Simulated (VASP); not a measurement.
A run of VASP 6.6.1 is set up as follows.

Contents of INCAR:

```
SYSTEM = AlGa3Sb2
PREC = Accurate ; ENCUT = 500
EDIFF = 1E-6 ; ISMEAR = 0
SIGMA = 0.1 ; LREAL = .FALSE.
LASPH = .TRUE. ; NELM = 120
ALGO = Normal ; ISIF = 2
LWAVE = .FALSE. ; LCHARG = .TRUE.
GGA = PE ; LELF = .TRUE.
LVHAR = .TRUE. ; NBANDS = 35
GGA_COMPAT = .FALSE.
```

File KPOINTS:

```
Automatic mesh
0
G
  6 6 2
  0 0 0
```

POSCAR

```
AlGa3Sb2
1.0
    4.2294730661      0.0000000000      0.0000000000
   -2.1147365331      3.6628311199      0.0000000000
    0.0000000000      0.0000000000      8.9495489089
Al Ga Sb
1 3 2
Direct
    0.0000000000      0.0000000000      0.0000000000
    0.6666666667      0.3333333333      0.3399155764
    0.3333333333      0.6666666667      0.6600844236
    0.0000000000      0.0000000000      0.5000000000
    0.3333333333      0.6666666667      0.1801513253
    0.6666666667      0.3333333333      0.8198486747
```

Potentials or basis: VASP PAW PBE potentials, release 64 (Al, Ga_d, Sb).

Run with:

```sh
$ cat potpaw_PBE.64/Al/POTCAR potpaw_PBE.64/Ga_d/POTCAR potpaw_PBE.64/Sb/POTCAR > POTCAR
$ mpirun -np 1 vasp_std > vasp.out
```

(1) What does it give for the band gap on the k mesh?

(2) Estimate the pressure.

(3) Predict the largest force.

## Answers

(1) zero (bands 26 and 27 overlap by 2.89 eV).

(2) 0.2 GPa.

(3) 0.224 eV/Å.

Caveat: spin-orbit coupling is left out, which moves the levels of the heavy elements.

Run time: the PBE single point behind this (6 atoms in its input) took 36 s on one MPI rank of Intel Xeon 8481C. The host was shared with other jobs.
